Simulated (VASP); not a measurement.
The system is Li.

```
Li
1.0
     3.11100    0.00000    0.00000
    -1.55550    2.69421    0.00000
     0.00000    0.00000    5.09300
Li
2
Cartesian
  0.0000 1.7961 1.2732
  1.5555 0.8981 3.8197
```

This isn't the form of Li at room conditions, which is bcc.

| Quantity | Value |
| --- | --- |
| Program | VASP 6.6.1 |
| Task | relaxation of cell and atoms |
| Functional | PBEsol |
| Potentials or basis | VASP PAW PBE potentials, release 64 (Li_sv) |
| Cutoff | 750 eV |
| k mesh | 8 × 8 × 5 |
| Occupations | fermi-dirac, width 0.1 eV |
| Spin | no spin polarisation |

At the start: pressure -0.8 GPa; volume 21.34 Å³/atom.

Where does the relaxation end?

Over 4 steps the energy falls by 3.5 meV/atom and the volume is 20.07 Å³/atom (-6.0 %); space group P6_3/mmc (No. 194, to 0.1 Å) before and after.

The path:
```csv
step,energy change (eV),largest force (eV/Å),pressure (GPa),volume (Å³)
1,0.0000,0.0000,-0.75,42.69
2,-0.0029,0.0000,-0.58,42.07
3,-0.0068,0.0000,-0.07,40.46
4,-0.0069,0.0000,0.04,40.14
```

Final structure:
```cif
data_structure
_symmetry_space_group_name_H-M 'P 1'
_symmetry_Int_Tables_number 1
_cell_length_a 3.0631
_cell_length_b 3.0631
_cell_length_c 4.9396
_cell_angle_alpha 90.000
_cell_angle_beta 90.000
_cell_angle_gamma 120.000
_cell_volume 40.14
loop_
_atom_site_label
_atom_site_type_symbol
_atom_site_fract_x
_atom_site_fract_y
_atom_site_fract_z
_atom_site_occupancy
Li1 Li 0.33333 0.66667 0.25000 1
Li2 Li 0.66667 0.33333 0.75000 1
```

Caveat: the PAW data sets were made with another functional, which shifts forces and pressure a little.

Cost: the PBEsol cell relaxation behind this (2 atoms in its input) took 30 s (wall time) on one MPI rank of Intel Xeon 8481C. The command was `mpirun -np 1 vasp_std > vasp.out`. The host was shared, so the time is rough.
